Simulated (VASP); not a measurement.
**TiO2: relaxation of cell and atoms with PBE**

Crystal: TiO2.

```xyz
6
Lattice="4.5998 0.0000 0.0000 0.0000 4.5998 0.0000 0.0000 0.0000 2.9592" Properties=species:S:1:pos:R:3 pbc="T T T"
Ti    0.0000    0.0000    1.4796
Ti    2.2999    2.2999    0.0000
O     1.3998    1.3998    1.4796
O     0.9001    3.6997    0.0000
O     3.6997    0.9001    0.0000
O     3.2000    3.2000    1.4796
```

```
Program                : VASP 6.6.1
Task                   : relaxation of cell and atoms
Functional             : PBE
Potentials or basis    : VASP PAW PBE potentials, release 64 (Ti_sv, O)
Cutoff                 : 600 eV
k mesh                 : 6 × 6 × 9
Occupations            : fermi-dirac, width 0.05 eV
Spin                   : no spin polarisation
Target pressure        : 20 GPa
Dipole correction      : no
Further INCAR settings : ALGO = Normal; EDIFF = 1e-06; IBRION = 2; EDIFFG = -0.01; NSW = 60; ISIF = 3
```

```yaml
Relaxed_volume: 9.84 Å³/atom
Relaxed_cell: a = 4.499 Å, b = 4.499 Å, c = 2.919 Å, α = 90.00°, β = 90.00°, γ = 90.00°
Space_group_after_relaxing_to_0.1_Å: P4_2/mnm (No. 136)
Energy_change_on_relaxing_the_run_minimises_the_enthalpy: +43.8 meV/atom
Ionic_steps: 8
Pressure_after_relaxing: 19.9 GPa
Band_gap_on_the_k_mesh: 1.91 eV
```

Stress tensor (GPa, compression positive):
```
19.87  0.00  0.00
 0.00 19.87  0.00
 0.00  0.00 20.05
```

The path:
```
step  energy change (eV)  largest force (eV/Å)  pressure (GPa)  volume (Å³)
   1              0.0000                0.0197            4.68        62.61
   2              1.4259                0.8446           54.31        54.00
   3              0.2415                0.2861           19.55        59.33
   4              0.2510                0.2930           19.91        59.25
   5              0.2684                0.0350           20.08        59.03
   6              0.2666                0.0150           20.08        59.04
   7              0.2661                0.0095           20.05        59.04
   8              0.2630                0.0001           19.93        59.07
```

Final structure:
```
Ti O
1.0
     4.49862    0.00000    0.00000
     0.00000    4.49862    0.00000
     0.00000    0.00000    2.91874
Ti O
2 4
Direct
  0.00000 0.00000 0.50000
  0.50000 0.50000 0.00000
  0.30257 0.30257 0.50000
  0.19743 0.80257 0.00000
  0.80257 0.19743 0.00000
  0.69743 0.69743 0.50000
```

Levels at points of the mesh, in eV from the valence-band top:
| k point | band 22 | band 23 | band 24 | band 25 | band 26 | band 27 |
| --- | --- | --- | --- | --- | --- | --- |
| (0.00, 0.00, 0.00) | -0.50 | -0.50 | 0.00 | 1.91 | 2.20 | 2.45 |
| (0.50, 0.00, 0.00) | -1.81 | -0.81 | -0.81 | 2.63 | 2.63 | 3.22 |
| (0.50, 0.50, 0.00) | -1.41 | -1.14 | -1.14 | 1.95 | 1.95 | 2.62 |

It took 4.4 min on 1 thread of AMD EPYC 9R45 96-Core Processor (Zen 5), on a shared host, peak memory 0.22 GiB.

Caveat: the cell is relaxed towards a set pressure, so the run minimises the enthalpy, not the energy. A k mesh can miss the band edges.
